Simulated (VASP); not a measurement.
Runs of VASP 6.6.1 on C. The structure is that of space group Fd-3m (No. 227), or close to it. The cells are those of the table. 

| task | cell | gap on the mesh (eV) | pressure (GPa) |
| --- | --- | --- | --- |
| single point | a = 2.510 Å, angles 60.0°, 2 atoms | (a) | 8.0 |
| single point | a = 2.498 Å, angles 60.0°, 2 atoms | 4.22 | 15.1 |
| relaxation of cell and atoms | relaxed to 3 GPa from a = 2.525 Å, angles 60.0°, 2 atoms | 4.16 | 3.0 |
| single point | a = 2.520 Å, angles 60.0°, 2 atoms | 4.16 | 3.0 |
| relaxation of cell and atoms | relaxed to 15 GPa from a = 2.510 Å, angles 60.0°, 2 atoms | 4.22 | 15.0 |

Alike in all rows: level PBE; potentials or basis VASP PAW PBE potentials, release 64 (C); no spin polarisation; k mesh 12 × 12 × 12; cutoff (eV) 600; smearing gaussian 0.01 eV.

Question: Estimate the missing entries.

Answer: (a) 4.18.

Caveats: the cell stands under pressure (at least some runs); the cell is relaxed towards a set pressure, so the run minimises the enthalpy, not the energy (at least some runs).

A k mesh can miss the band edges.

Wall times with 2 atoms in the input: PBE single point (3 runs), 6.9 to 7.4 s each; PBE cell relaxation (2 runs), 11 s each. They ran on one MPI rank of AMD EPYC 7R13 (Zen 3). Launch command: `mpirun -np 1 vasp_std > vasp.out`. Each time covers all that its run computed. The hosts were shared with other jobs, which can slow a run.
